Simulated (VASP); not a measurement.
A run of VASP 6.6.1 is set up as follows.

Contents of INCAR:

```
SYSTEM = SiTeS
ALGO = Normal ; DIPOL = 0.5 0.5 0.306
EDIFF = 1E-6 ; ENCUT = 400
GGA = PE ; GGA_COMPAT = .False.
IDIPOL = 3 ; ISIF = 2
ISMEAR = 0 ; LASPH = .True.
LCHARG = .False. ; LDIPOL = .True.
LREAL = .False. ; LWAVE = .False.
NBANDS = 15 ; NELM = 120
NELMDL = -8 ; PREC = Accurate
SIGMA = 0.001
```

Contents of KPOINTS:

```
k-points
0
Gamma
  6 6 1
  0 0 0
```

File POSCAR:

```
SiTeS
1.0
    3.5392658533      0.0000000000      0.0000000000
   -1.7696329266      3.0650941397      0.0000000000
    0.0000000000      0.0000000000     29.4439324216
Si S Te
1 1 1
Direct
    0.0000000000      0.0000000000      0.3106656095
    0.3333333333      0.6666666667      0.3531370927
    0.6666666667      0.3333333333      0.2531943761
```

Potentials or basis: VASP PAW PBE potentials, release 64 (Si, S, Te).

Run with:

```console
$ cat potpaw_PBE.64/Si/POTCAR potpaw_PBE.64/S/POTCAR potpaw_PBE.64/Te/POTCAR > POTCAR
$ mpirun -np 1 vasp_std > vasp.out
```

(1) Estimate the largest force.

(2) What does it give for the band gap on the k mesh?

## Answers

(1) 0.306 eV/Å.

(2) zero (bands 8 and 9 overlap by 0.88 eV).

Caveat: spin-orbit coupling is left out, which moves the levels of the heavy elements.

The PBE single point behind this (3 atoms in its input) took 49 s (wall time) on one MPI rank of Intel Xeon 8481C. The host was shared with other jobs.
